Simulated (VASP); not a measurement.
Here is a VASP 6.6.1 calculation.

Contents of POSCAR:

```
Mg
1.0
    3.1899098327      0.0000000000      0.0000000000
   -1.5949549163      2.7625429509      0.0000000000
    0.0000000000      0.0000000000      5.0998535298
Mg
2
Direct
    0.3333333333      0.6666666667      0.2500000000
    0.6666666667      0.3333333333      0.7500000000
```

Contents of INCAR.step1:

```
  ALGO = Normal
  EDIFF = 1E-5
  ENCUT = 660
  GGA = PE
  GGA_COMPAT = F
  ISMEAR = 0
  LASPH = T
  LCHARG = F
  LREAL = F
  LWAVE = T
  NBANDS = 9
  NELM = 120
  PREC = Accurate
  SIGMA = 0.1
```

INCAR.step2

```
  ALGO = Normal
  BPARAM = 11.95
  CPARAM = 0.0093
  EDIFF = 1E-6
  ENCUT = 660
  GGA_COMPAT = F
  ISIF = 2
  ISMEAR = 0
  ISTART = 1
  IVDW_NL = 2
  LASPH = T
  LCHARG = F
  LMIXTAU = T
  LREAL = F
  LUSE_VDW = T
  LWAVE = F
  METAGGA = R2SCAN
  NBANDS = 9
  NELM = 120
  PREC = Accurate
  SIGMA = 0.1
```

Contents of KPOINTS:

```
k-points
0
Gamma
  15 15 8
```

Potentials or basis: VASP PAW PBE potentials, release 64 (Mg).

Command:

```bash
$ cat potpaw_PBE.64/Mg/POTCAR > POTCAR
$ cp INCAR.step1 INCAR
$ mpirun -np 1 vasp_std > vasp.out
$ cp INCAR.step2 INCAR
$ mpirun -np 1 vasp_std > vasp.out
```

(1) Predict the pressure.

(2) Estimate the band gap on the k mesh.

Results:

(1) -0.3 GPa.

(2) zero (bands 2 and 3 overlap by 1.96 eV).

Caveat: the PAW data sets were made with another functional, which shifts forces and pressure a little.

Time and hardware: the VASP run behind this (2 atoms in its input) took 5.2 min on one MPI rank of Intel Xeon 8481C. The host was shared, so the time is rough.
